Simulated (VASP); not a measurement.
Ga3As2N: single point with PBE

The system is Ga3As2N.

```
Ga As N
1.0
    -1.89942    1.89942    7.94342
     1.89942   -1.89942    7.94342
     1.89942    1.89942   -7.94342
Ga As N
3 2 1
Direct
  0.81082 0.81082 0.00000
  0.18918 0.18918 0.00000
  0.50000 0.50000 0.00000
  0.09427 0.59427 0.50000
  0.40573 0.90573 0.50000
  0.75000 0.25000 0.50000
```

```
Program             : VASP 6.6.1
Task                : single point
Functional          : PBE
Potentials or basis : VASP PAW PBE potentials, release 64 (Ga_d, As, N)
Cutoff              : 520 eV
k mesh              : 6 × 6 × 6
Occupations         : gaussian, width 0.1 eV
Spin                : no spin polarisation
```

```yaml
Pressure: 0.3 GPa
Band_gap_on_the_k_mesh: zero (filled and empty bands touch)
```

Forces on the atoms (eV/Å):
```
Ga   0.000  0.000  0.000
Ga   0.000  0.000  0.000
Ga   0.000  0.000  0.000
As   0.000  0.000 -0.002
As   0.000  0.000  0.002
N    0.000  0.000  0.000
```

Levels at points of the mesh, in eV from the Fermi level:
| k point | band 24 | band 25 | band 26 | band 27 | band 28 | band 29 | band 30 | band 31 |
| --- | --- | --- | --- | --- | --- | --- | --- | --- |
| (0.00, 0.00, 0.00) | -1.70 | -0.66 | -0.55 | -0.04 | -0.04 | 1.95 | 2.44 | 2.94 |
| (0.50, 0.00, 0.00) | -2.80 | -1.41 | -0.70 | -0.58 | 0.53 | 2.50 | 3.09 | 3.92 |
| (0.50, 0.50, 0.00) | -3.54 | -3.21 | -2.84 | -2.76 | 1.39 | 2.17 | 2.97 | 3.13 |
| (0.50, 0.50, 0.50) | -1.34 | -1.34 | -0.47 | -0.47 | 1.31 | 1.66 | 2.72 | 2.74 |

Run time: 4.8 min on 1 thread of Intel(R) Xeon(R) 6975P-C (Granite Rapids) (shared host), peak memory 0.59 GiB.

Caveat: semilocal functionals underestimate gaps, and a narrow one can read as zero.
